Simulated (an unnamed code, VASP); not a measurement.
**CsCl: VASP beside the unnamed code**

Contents of POSCAR:

```
CsCl
1.0
    4.1368327747      0.0000000000      0.0000000000
    0.0000000000      4.1368327747      0.0000000000
    0.0000000000      0.0000000000      4.1368327747
Cs Cl
1 1
Direct
    0.0000000000      0.0000000000      0.0000000000
    0.5000000000      0.5000000000      0.5000000000
```

File INCAR.step1:

```
SYSTEM = CsCl
PREC     = Accurate       ! precision mode
ENCUT    = 440            ! plane-wave cutoff, eV
EDIFF    = 1E-5           ! SCF threshold, eV
ISMEAR   = 0              ! smearing method
SIGMA    = 0.01           ! smearing width, eV
LREAL    = .False.        ! projectors in reciprocal space
LASPH    = .True.         ! aspherical terms in the spheres
NELM     = 120            ! most SCF steps
ALGO     = Normal         ! electronic algorithm
ISIF     = 2              ! what is computed and relaxed
LWAVE    = .True.         ! write WAVECAR
LCHARG   = .False.        ! write CHGCAR
GGA      = PE             ! functional
NBANDS   = 15             ! bands
GGA_COMPAT= .False.
```

The input INCAR.step2:

```
SYSTEM = CsCl
PREC     = Accurate       ! precision mode
ENCUT    = 440            ! plane-wave cutoff, eV
EDIFF    = 1E-6           ! SCF threshold, eV
ISMEAR   = 0              ! smearing method
SIGMA    = 0.01           ! smearing width, eV
LREAL    = .False.        ! projectors in reciprocal space
LASPH    = .True.         ! aspherical terms in the spheres
NELM     = 120            ! most SCF steps
ALGO     = Normal         ! electronic algorithm
ISIF     = 2              ! what is computed and relaxed
LWAVE    = .False.        ! write WAVECAR
LCHARG   = .False.        ! write CHGCAR
METAGGA  = R2SCAN         ! meta-GGA
LHFCALC  = .True.         ! exact exchange
AEXX     = 0.1            ! exact-exchange fraction
LMIXTAU  = .True.       
PRECFOCK = Normal       
ISTART   = 1            
NBANDS   = 15             ! bands
GGA_COMPAT= .False.
```

The input KPOINTS:

```
Automatic mesh
0
Gamma
  4 4 4
  0 0 0
```

Input for the unnamed code:

```yaml
crystal:
  lattice:
    - [4.1368327747, 0.0, 0.0]
    - [0.0, 4.1368327747, 0.0]
    - [0.0, 0.0, 4.1368327747]
  atoms:
    - { symbol: Cs, position: [0.0, 0.0, 0.0] }
    - { symbol: Cl, position: [0.5, 0.5, 0.5] }
kpoints:
  mp_grid: { grid: [4, 4, 4] }
  band_path:
    path: [[0.0, 0.0, 0.0], [0.0, 0.5, 0.0], [0.5, 0.5, 0.0], [0.5, 0.5, 0.5]]
    npoints: 1
hamiltonian:
  xc: r2scanh
scf:
  occupations: { method: fixed }
  n_extra_bands: 4
output:
  forces: true
  stress: true
  eigenvalues: true
```

Alike in both runs: task single point; functional r2SCANh; k mesh 4 × 4 × 4; no spin polarisation.

|  | VASP | unnamed code |
| --- | --- | --- |
| version | VASP 6.6.1 | unnamed code |
| potentials or method | VASP PAW PBE potentials, release 64 (Cs_sv, Cl) | plane waves, PAW |
| plane-wave cutoff (eV) | 440 | 500 |
| occupations | gaussian, width 0.01 eV | fixed |
| valence electrons in the cell | 16 | 16 |

```csv
,VASP,unnamed code,unnamed code less VASP
gap on the k mesh at the Fermi level (eV),6.64,6.64,0.000
pressure (GPa),-0.1,0.0,+0.07
```

VASP's potentials were made for PBE, not for r2SCANh. The unnamed code's warnings: stress exchange threshold loose, stress scf threshold loose.

Spin-orbit coupling is off throughout.

How long it took:

- unnamed code: 28 s of wall time on 2 threads of an Arm Neoverse V2, started by `dft run input.yaml --threads 2 --pin off --max-ram 2211MiB --backend cpu --events-out ev --progress --plain --runs-dir out`.

Each run was timed once on a shared host, so it is rough. A time includes anything else that the run computed. The unnamed code was a development build. These times show the scale of the cost.
